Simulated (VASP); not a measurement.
# SiC (P6_3mc) in VASP: G0W0 quasiparticle levels with PBE

Aim: the G0W0 quasiparticle levels of SiC with PBE.

Program: VASP 6.6.1. These are calculated values, not measurements. Logs are shortened: lines on timing, memory, paths and dates and some standing lists are left out, and cuts for length are marked.

## Step 1: The cell of the first run

Symmetry: P6_3mc, No. 186, hexagonal system. The conventional cell has a = 3.198 Å, b = 3.198 Å, c = 5.017 Å, α = 90.00°, β = 90.00°, γ = 120.00°. Si (site symmetry 3m) has 4 C at 1.90 to 1.94 Å within 2.5 Å. Within 2.5 Å of C (site symmetry 3m) lie 4 Si at 1.90 to 1.94 Å.

## Step 2: G0W0 quasiparticle levels, PBE

POSCAR reads:

```
SiC
1.0
    3.1983704888      0.0000000000      0.0000000000
   -1.5991852444      2.7698700940      0.0000000000
    0.0000000000      0.0000000000      5.0174184257
Si C
2 2
Direct
    0.3333333333      0.6666666667     -0.0022074564
    0.6666666667      0.3333333333      0.4977925436
    0.3333333333      0.6666666667      0.3772074564
    0.6666666667      0.3333333333      0.8772074564
```

INCAR.step1 reads:

```
ALGO = Normal
EDIFF = 1E-8
ENCUT = 500
GGA = PE
ISMEAR = 0
LASPH = T
LCHARG = F
LREAL = F
LWAVE = T
NELM = 60
PREC = Accurate
SIGMA = 0.01
```

INCAR.step2 reads:

```
ALGO = Exact
EDIFF = 1E-8
ENCUT = 500
GGA = PE
ISMEAR = 0
ISTART = 1
LASPH = T
LCHARG = F
LOPTICS = T
LREAL = F
LWAVE = T
NBANDS = 193
NELM = 1
PREC = Accurate
SIGMA = 0.01
```

INCAR.step3 reads:

```
ALGO = EVGW0
EDIFF = 1E-8
ENCUT = 500
ENCUTGW = 150.0
GGA = PE
ISMEAR = 0
ISTART = 1
LASPH = T
LCHARG = F
LREAL = F
LWAVE = F
NBANDS = 193
NBANDSGW = 16
NELMGW = 1
NOMEGA = 96
OMEGAMAX = 20
PREC = Accurate
PRECFOCK = Fast
SIGMA = 0.01
```

KPOINTS reads:

```
k-points
0
Gamma
  6 6 4
```

Potentials or basis: VASP PAW PBE potentials, release 64 (Si_GW, C_GW).

Started as:

```console
$ cat potpaw_PBE.64/Si_GW/POTCAR potpaw_PBE.64/C_GW/POTCAR > POTCAR
$ cp INCAR.step1 INCAR
$ mpirun -np 1 vasp_std > vasp.out
$ cp INCAR.step2 INCAR
$ mpirun -np 1 vasp_std > vasp.out
$ cp INCAR.step3 INCAR
$ mpirun -np 1 vasp_std > vasp.out
```

OUTCAR:

```text
EDIFF = 1E-8
   ENCUT = 500
   ENCUTGW = 150.0
   GGA = PE
   ISMEAR = 0
   ISTART = 1
   LASPH = T
   LREAL = F
   NELMGW = 1
   PREC = Accurate
   PRECFOCK = Fast

 ion  position               nearest neighbor table
   1  0.333  0.667  0.998-   3 1.90   4 1.94   4 1.94   4 1.94   2 3.12   2 3.12   2 3.12   2 3.12
                             2 3.12   2 3.12
   2  0.667  0.333  0.498-   4 1.90   3 1.94   3 1.94   3 1.94   1 3.12   1 3.12   1 3.12   1 3.12
                             1 3.12   1 3.12
   3  0.333  0.667  0.377-   1 1.90   2 1.94   2 1.94   2 1.94
   4  0.667  0.333  0.877-   2 1.90   1 1.94   1 1.94   1 1.94

  LATTYP: Found a hexagonal cell.
 ALAT       =     3.1983704888
 C/A-ratio  =     1.5687420964

  Lattice vectors:

 A1 = (   3.1983704888,   0.0000000000,   0.0000000000)
 A2 = (  -1.5991852444,   2.7698700940,   0.0000000000)
 A3 = (   0.0000000000,   0.0000000000,   5.0174184257)

Analysis of symmetry for initial positions (statically):
=====================================================================
 Subroutine PRICEL returns:
 Original cell was already a primitive cell.

 Routine SETGRP: Setting up the symmetry group for a
 hexagonal supercell.

 Subroutine GETGRP returns: Found 12 space group operations
 (whereof  6 operations were pure point group operations)
 out of a pool of 24 trial point group operations.

The static configuration has the point symmetry C_3v.
 The point group associated with its full space group is C_6v.

Analysis of symmetry for dynamics (positions and initial velocities):
=====================================================================
 Subroutine PRICEL returns:
 Original cell was already a primitive cell.

 Routine SETGRP: Setting up the symmetry group for a
 hexagonal supercell.

 Subroutine GETGRP returns: Found 12 space group operations
 (whereof  6 operations were pure point group operations)
 out of a pool of 24 trial point group operations.

The dynamic configuration has the point symmetry C_3v.
 The point group associated with its full space group is C_6v.

 Subroutine INISYM returns: Found 12 space group operations
 (whereof  6 operations are pure point group operations),
 and found     1 'primitive' translations

----------------------------------------------------------------------------------------

                                     Primitive cell

  volume of cell :      44.4497

  direct lattice vectors                    reciprocal lattice vectors
     3.198370489  0.000000000  0.000000000     0.312659213  0.180513881  0.000000000
    -1.599185244  2.769870094  0.000000000     0.000000000  0.361027762  0.000000000
     0.000000000  0.000000000  5.017418426     0.000000000  0.000000000  0.199305682

  length of vectors
     3.198370489  3.198370489  5.017418426     0.361027762  0.361027762  0.199305682

  position of ions in fractional coordinates (direct lattice)
     0.333333333  0.666666667  0.997792544
     0.666666667  0.333333333  0.497792544
     0.333333333  0.666666667  0.377207456
     0.666666667  0.333333333  0.877207456

  ion indices of the primitive-cell ions
   primitive index   ion index
                 1           1
                 2           2
                 3           3
                 4           4

----------------------------------------------------------------------------------------

 KPOINTS: k-points

Automatic generation of k-mesh.
 Grid dimensions read from file:
 generate k-points for:    6    6    4

 Generating k-lattice:

  Cartesian coordinates                     Fractional coordinates (reciprocal lattice)
     0.052109869  0.030085647  0.000000000     0.166666667  0.000000000  0.000000000
     0.000000000  0.060171294  0.000000000     0.000000000  0.166666667  0.000000000
     0.000000000  0.000000000  0.049826420     0.000000000  0.000000000  0.250000000

  Length of vectors
     0.060171294  0.060171294  0.049826420

  Shift w.r.t. Gamma in fractional coordinates (k-lattice)
     0.000000000  0.000000000  0.000000000

 Subroutine IBZKPT returns following result:
 ===========================================

 Found     21 irreducible k-points:

 Following reciprocal coordinates:
            Coordinates               Weight
  0.000000  0.000000  0.000000      1.000000
  0.166667  0.000000  0.000000      6.000000
  0.333333  0.000000  0.000000      6.000000
  0.500000  0.000000  0.000000      3.000000
  0.166667  0.166667  0.000000      6.000000
  0.333333  0.166667  0.000000     12.000000
[... 13 lines left out ...]
  0.333333  0.166667  0.500000     12.000000
  0.333333  0.333333  0.500000      2.000000
   k-points           NKPTS =     21   k-points in BZ     NKDIM =    144   number of bands    NBANDS=    193
   number of dos      NEDOS =    301   number of ions     NIONS =      4
   total plane-waves  NPLWV =  23040
   dimension x,y,z NGX =    24 NGY =   24 NGZ =   40
   dimension x,y,z NGXF=    48 NGYF=   48 NGZF=   80
   ions per type =               2   2
   NGX,Y,Z   is equivalent  to a cutoff of  12.47, 12.47, 13.25 a.u.
   NGXF,Y,Z  is equivalent  to a cutoff of  24.95, 24.95, 26.51 a.u.
 SYSTEM =  unknown system
   PREC   = accura    normal or accurate (medium, high low for compatibility)
   ISTART =      1    job   : 0-new  1-cont  2-samecut
   ICHARG =      0    charge: 1-file 2-atom 10-const
   ISPIN  =      1    spin polarized calculation?
   LNONCOLLINEAR =      F non collinear calculations
   LSORBIT =      F    spin-orbit coupling
   LASPH  =      T    aspherical Exc in radial PAW
   ENCUT  =  500.0 eV  36.75 Ry    6.06 a.u.   5.83  5.83  9.15*2*pi/ulx,y,z
   NELM   =     60;   NELMIN=  2; NELMDL=  0     # of ELM steps
   EDIFF  = 0.1E-07   stopping-criterion for ELM
   LREAL  =      F    real-space projection
   EDIFFG = 0.1E-06   stopping-criterion for IOM
   NSW    =      0    number of steps for IOM
   IBRION =     -1    ionic relax: 0-MD 1-quasi-New 2-CG
   NFREE  =      0    steps in history (QN), initial steepest desc. (CG)
   ISIF   =      0    stress and relaxation
   ISYM   =      3    0-nonsym 1-usesym 2-fastsym
   POTIM  = 0.5000    time-step for ionic-motion
   TEBEG  =    0.0;   TEEND  =   0.0 temperature during run
   PSTRESS=    0.0 pullay stress
   NELECT =      16.0000    total number of electrons
   NUPDOWN=      -1.0000    fix difference up-down
   EMIN   =  10.00;   EMAX   =-10.00  energy-range for DOS
   EFERMI =   0.00;   METHOD = LEGACY
   ISMEAR =     0;   SIGMA  =   0.01  broadening in eV -4-tet -1-fermi 0-gaus
   EFERMI_NEDOS =   21; number of points for ismear=-14 and -15
   IALGO  =     38    algorithm
   IMIX   =      4    mixing-type and parameters
     AMIX     =   0.40;   BMIX     =  1.00
     AMIX_MAG =   1.60;   BMIX_MAG =  1.00
  volume/ion in A,a.u.               =      11.11        74.99
  Fermi-wavevector in a.u.,A,eV,Ry     =   1.164551  2.200683 18.451949  1.356180
  Thomas-Fermi vector in A             =   2.301088
   LORBIT       =      0    0 simple, 1 ext, 2 COOP (PROOUT), +10 PAW based schemes
   GGA     = PE    functional components
   LHFCALC =     T    Hartree Fock is set to
   PRECFOCK=fast      Normal, Fast or Accurate (Low or Medium for compatibility)
   ENCUT4O =  -1.0   cutoff for four orbital integrals eV
   NKREDX  =     1    reduce k-point grid by
   NKREDY  =     1    reduce k-point grid by
   NKREDZ  =     1    reduce k-point grid by
   AEXX    =    1.0000 exact exchange contribution
   HFSCREEN=    0.0000 screening length (either q_TF or 0.3 A-1)
   HFSCREENC=   0.0000 screening length for correlation (either q_TF or 0.3 A-1)
   ENCUTFOCK=  -1.0 apply spherical cutoff to Coloumb kernel
   IVDW    =     0    specifies the selected vdW correction
   LEPSILON=     F    determine dielectric tensor
   LRPA    =     F    only Hartree local field effects (RPA)
   LRPAFORCE           =     F    calculate RPA forces
   ENCUTGW             = 150.0    cutoff for response function in eV
   ENCUTGWSOFT         = 120.0    soft cutoff for Coulomb kernel in GW response function in eV
   ENCUTLF             =  -1.0    cutoff for local field effects
   NELMGW              =     1    number of iterations in solving QP/BSE equation
   NELMHF              =     1    number of iterations in the inner HF iteration
   NKREDLFX            =     1    NKREDLFY  =   1   NKREDLFZ  =   1
 non-spin polarized calculation
 Gauss-broadening in eV      SIGMA  =   0.01
  energy-cutoff  :      500.00
  volume of cell :       44.45
 maximum number of plane-waves:      1140
 NGX is ok and might be reduce to    24
   NGX = 11   NGY = 11   NGZ = 19
 maximum number of plane-waves:       195
 NGX is ok and might be reduce to    14

 QP shifts <psi_nk| G(iteration)W_0 |psi_nk>: iteration 1
 for sc-GW calculations column KS-energies equals QP-energies in previous step
 and V_xc(KS)=  KS-energies - (<T + V_ion + V_H > + <T+V_H+V_ion>^1  + <V_x>^1)

 k-point   1 :       0.0000    0.0000    0.0000
  band No.  KS-energies  QP-energies   sigma(KS)   V_xc(KS)     V^pw_x(r,r')   Z            occupation Imag(sigma)

      1      -7.8634      -8.8208     -13.9607     -12.5804     -21.3644       0.6936       2.0000       1.2160
      2      -4.2240      -5.1053     -14.8531     -13.6448     -21.3477       0.7294       2.0000       0.7997
      3      -1.0328      -1.8968     -13.1659     -11.9750     -17.6918       0.7256       2.0000       0.2944
      4       5.5835       4.8997     -14.8945     -14.0136     -17.0016       0.7763       2.0000       0.0327
      5       5.5835       4.8997     -14.8945     -14.0136     -17.0016       0.7763       2.0000       0.0327
      6       7.0794       6.5372     -15.2992     -14.6067     -16.9938       0.7830       2.0000       0.0256
[... 8 lines left out ...]
     15      15.5055      16.0823     -10.8401     -11.5858      -5.3253       0.7735       0.0000      -0.0951
     16      17.9783      18.5729     -10.0835     -10.8362      -4.6985       0.7900       0.0000      -0.1403

 k-point   2 :       0.1667    0.0000    0.0000
  band No.  KS-energies  QP-energies   sigma(KS)   V_xc(KS)     V^pw_x(r,r')   Z            occupation Imag(sigma)

      1      -7.4281      -8.3845     -14.0102     -12.6502     -21.2842       0.7033       2.0000       1.1701
      2      -3.8740      -4.7461     -14.9606     -13.7666     -21.3579       0.7304       2.0000       0.7498
      3      -0.6581      -1.5162     -13.2619     -12.0823     -17.6415       0.7274       2.0000       0.2635
      4       3.5288       2.7476     -14.0821     -13.0555     -16.7049       0.7610       2.0000       0.0515
      5       4.9555       4.2287     -14.5979     -13.6572     -16.8570       0.7727       2.0000       0.0368
      6       5.5517       4.8893     -14.9697     -14.1136     -17.0923       0.7737       2.0000       0.0346
[... 8 lines left out ...]
     15      16.3961      16.8348     -10.3442     -10.9007      -5.0712       0.7884       0.0000      -0.1007
     16      16.4693      17.0189     -10.8851     -11.6004      -5.1116       0.7684       0.0000      -0.1300

 k-point   3 :       0.3333    0.0000    0.0000
  band No.  KS-energies  QP-energies   sigma(KS)   V_xc(KS)     V^pw_x(r,r')   Z            occupation Imag(sigma)

      1      -6.1907      -7.1319     -14.2042     -12.9043     -21.1183       0.7241       2.0000       1.0241
      2      -3.1177      -3.9629     -15.3464     -14.1793     -21.5690       0.7242       2.0000       0.6453
      3      -0.1045      -0.9417     -13.5353     -12.3855     -17.6719       0.7281       2.0000       0.2170
      4       1.2706       0.4204     -13.2512     -12.0958     -16.7329       0.7358       2.0000       0.1165
      5       2.9705       2.1716     -14.5608     -13.4923     -17.6661       0.7476       2.0000       0.0701
      6       4.0831       3.2994     -14.3494     -13.3261     -16.8789       0.7659       2.0000       0.0445
[... 334 lines left out ...]
      1      -4.1392      -5.0148     -14.8032     -13.5990     -21.2028       0.7271       2.0000       0.7621
      2      -4.1392      -5.0148     -14.8032     -13.5990     -21.2028       0.7271       2.0000       0.7621
      3      -0.1870      -1.0281     -13.6451     -12.4877     -17.8729       0.7267       2.0000       0.2232
      4      -0.1870      -1.0281     -13.6451     -12.4877     -17.8729       0.7267       2.0000       0.2232
      5       3.2096       2.3961     -13.7111     -12.6404     -16.4079       0.7597       2.0000       0.0559
      6       3.2096       2.3961     -13.7111     -12.6404     -16.4079       0.7597       2.0000       0.0559
[... 8 lines left out ...]
     15      17.8720      18.4747     -11.5805     -12.3795      -5.3004       0.7543       0.0000      -0.1932
     16      17.8720      18.4747     -11.5805     -12.3795      -5.3004       0.7543       0.0000      -0.1932

 k-point  21 :       0.3333    0.3333    0.5000
  band No.  KS-energies  QP-energies   sigma(KS)   V_xc(KS)     V^pw_x(r,r')   Z            occupation Imag(sigma)

      1      -3.4887      -4.3455     -15.2581     -14.0795     -21.5626       0.7270       2.0000       0.6921
      2      -3.4887      -4.3455     -15.2581     -14.0795     -21.5626       0.7270       2.0000       0.6921
      3      -0.4809      -1.3212     -13.4470     -12.2906     -17.7086       0.7267       2.0000       0.2416
      4      -0.4809      -1.3212     -13.4470     -12.2906     -17.7086       0.7267       2.0000       0.2416
      5       1.8932       1.0318     -13.1408     -11.9863     -16.2606       0.7462       2.0000       0.0856
      6       1.8932       1.0318     -13.1408     -11.9863     -16.2606       0.7462       2.0000       0.0856
[... 8 lines left out ...]
     15      18.2781      18.6757     -10.1580     -10.6656      -4.4652       0.7831       0.0000      -0.1710
     16      18.2781      18.6757     -10.1580     -10.6656      -4.4652       0.7831       0.0000      -0.1710
```

It took 44 min on 1 thread of Intel Xeon 8259CL, shared host; peak memory 0.93 GiB.

Results:

```yaml
Quasiparticle_gap: 3.00 eV
Least_direct_quasiparticle_gap: 4.36 eV
Band_gap_of_the_starting_levels_on_the_mesh: 2.20 eV
Least_direct_gap_of_the_starting_levels_on_the_mesh: 3.40 eV
```

Caveat: the k points lie up to 0.38 Å⁻¹ apart; bands, screening cutoff and mesh are small and nothing is extrapolated, so the quasiparticle values aren't converged.
